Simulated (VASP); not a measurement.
Input of a VASP 6.6.1 run:

File INCAR:

```
SYSTEM = K3Ge
  PREC = Accurate
  ENCUT = 500
  EDIFF = 1E-6
  ISMEAR = 0
  SIGMA = 0.1
  LREAL = .FALSE.
  LASPH = .TRUE.
  NELM = 120
  ALGO = Normal
  ISIF = 2
  LWAVE = .FALSE.
  LCHARG = .FALSE.
  GGA = PE
  NBANDS = 28
  GGA_COMPAT = .FALSE.
```

File KPOINTS:

```
regular mesh
0
G
  6 6 2
  0 0 0
```

Contents of POSCAR:

```
K3Ge
1.0
    4.5005485200      0.0000000000      0.0000000000
   -2.2502742600      3.8975893500      0.0000000000
    0.0000000000      0.0000000000     12.8681206300
K Ge
3 1
Direct
    0.3333333300      0.6666666700      0.2001608900
    0.0000000000      0.0000000000      0.5000000000
    0.3333333300      0.6666666700      0.7998391100
    0.0000000000      0.0000000000      0.0000000000
```

Potentials or basis: VASP PAW PBE potentials, release 64 (K_sv, Ge_d).

Run with:

```console
$ cat potpaw_PBE.64/K_sv/POTCAR potpaw_PBE.64/Ge_d/POTCAR > POTCAR
$ mpirun -np 1 vasp_std > vasp.out
```

(1) Predict the pressure.

(2) Predict the largest force.

(3) Estimate the band gap on the k mesh.

Results:

(1) -0.8 GPa.

(2) 0.353 eV/Å.

(3) zero (an odd number of electrons rules out a gap without spin polarisation).

Time and hardware: the PBE single point behind this (4 atoms in its input) needed 99 s of wall time on one MPI rank of Intel Xeon 8481C. The host was shared with other jobs.
